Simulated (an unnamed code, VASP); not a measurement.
**One calculation of Al2Cl2F, two programs**

The input INCAR:

```
ALGO = Normal
EDIFF = 1E-6
EDIFFG = -0.04
ENCUT = 600
GGA = PE
IBRION = 2
ISIF = 3
ISMEAR = 0
LASPH = T
LCHARG = F
LREAL = F
LWAVE = F
NELM = 60
NSW = 90
PREC = Accurate
SIGMA = 0.1
```

KPOINTS

```
k-points
0
Gamma
  6 6 4
```

File POSCAR:

```
Al2Cl2F
1.0
    4.4823822600      0.0000000000      0.0000000000
   -2.2411911300      3.8818569000      0.0000000000
    0.0000000000      0.0000000000      5.7179016200
Al Cl F
2 2 1
Direct
    0.0000000000      0.0000000000      0.1741144800
    0.0000000000      0.0000000000      0.8258855200
    0.3333333300      0.6666666700      0.5000000000
    0.6666666700      0.3333333300      0.5000000000
    0.0000000000      0.0000000000      0.5000000000
```

Input for the unnamed code:

```yaml
crystal:
  lattice:
    - [4.48238226, 0.0, 0.0]
    - [-2.24119113, 3.8818569, 0.0]
    - [0.0, 0.0, 5.71790162]
  atoms:
    - { symbol: Al, position: [0.0, 0.0, 0.17411448] }
    - { symbol: Al, position: [0.0, 0.0, 0.82588552] }
    - { symbol: Cl, position: [0.33333333, 0.66666667, 0.5] }
    - { symbol: Cl, position: [0.66666667, 0.33333333, 0.5] }
    - { symbol: F, position: [0.0, 0.0, 0.5] }
basis:
  ecutwfc: 420
kpoints:
  mp_grid: { grid: [6, 6, 4] }
hamiltonian:
  xc: pbe
scf:
  occupations: { method: gaussian, width: 0.1 }
  lower_state_search: "off"
output:
  forces: true
  stress: true
  eigenvalues: true
relax:
  adjacent_minimum: "off"
  f_tol: 0.04
  max_steps: 70
  cell: { stress_tol: 0.4 }
```

Alike in both runs: task relaxation of cell and atoms; functional PBE; k mesh 6 × 6 × 4; occupations gaussian, width 0.1 eV; no spin polarisation.

|  | VASP | unnamed code |
| --- | --- | --- |
| version | VASP 6.6.1 | unnamed code |
| potentials or method | VASP PAW PBE potentials, release 64 (Al, Cl, F), cutoff 600 eV | scalar-relativistic, plane waves, PAW |
| valence electrons in the cell | 27 | 27 |

|  | VASP | unnamed code | unnamed code less VASP |
| --- | --- | --- | --- |
| gap on the k mesh at the Fermi level, each at its own relaxed structure (eV) | none | none | - |
| relaxed volume (Å³/atom) | 33.49 | 35.36 | +1.877 |
| relaxed length of the cell vector where the two differ most in proportion (Å) | 6.813 | 7.038 | +0.2252 |

A gap of «none» marks a metal or a gap that the smearing closes. One of these differences is far larger than is usual between the two programs; its cause wasn't traced.

Noted on VASP's run: the volume moved by over 15 %.

Run times:

- unnamed code: 79 s of wall time on 1 thread of an Intel Xeon at 2.7 GHz, started by `dft run input.yaml --threads 1 --pin off --max-ram 2560MiB --backend cpu --events-out ev --progress --plain --runs-dir out`.

Each run was timed once on a shared host, so it is rough. The unnamed code's time covers its whole relaxation, of 16 steps. The unnamed code was a development build.
